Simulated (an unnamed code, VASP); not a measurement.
# PbS: VASP beside the unnamed code

```
Pb S
1.0
     0.00000    3.30098    3.30098
     3.30098    0.00000    3.30098
     3.30098    3.30098    0.00000
Pb S
1 1
Direct
  0.00000 0.00000 0.00000
  0.25000 0.25000 0.25000
```

Alike in both runs: task single point; functional PBE-based screened hybrid with a share of 0.2 of exact exchange and HFSCREEN = 0.1; k mesh 4 × 4 × 4; no spin polarisation.

|  | VASP | unnamed code |
| --- | --- | --- |
| version | VASP 6.6.1 | unnamed code |
| potentials or method | VASP PAW PBE potentials, release 64 (Pb_d, S) | plane waves |
| plane-wave cutoff (eV) | 520 | 420 |
| occupations | gaussian, width 0.01 eV | fixed |
| valence electrons in the cell | 20 | 20 |

|  | VASP | unnamed code | unnamed code less VASP |
| --- | --- | --- | --- |
| gap on the k mesh at the Fermi level (eV) | 1.42 | 1.41 | -0.012 |
| pressure (GPa) | 0.0 | 0.2 | +0.12 |

VASP's potentials were made for PBE, not for PBE-based screened hybrid. The unnamed code's warnings: stress exchange threshold loose, stress scf threshold loose.

Spin-orbit coupling is off throughout.

Time and hardware:

|  | VASP | unnamed code |
| --- | --- | --- |
| wall time | not given | 26 s |
| run on | 1 core | 4 threads |
| processor | AMD EPYC 7R13 (Zen 3) | Intel Xeon at 2.5 GHz (Skylake/Cascade Lake) |
| launch command | `mpirun -np 1 vasp_std > vasp.out` | `dft run input.yaml --threads 4 --pin off --max-ram 3686MiB --backend cpu --events-out ev --progress --plain --runs-dir out` |

Each time is that of a single run on a host shared with other jobs, which can slow it. A run may also have computed things that aren't shown. The unnamed code was a development build. These times show the scale of the cost.
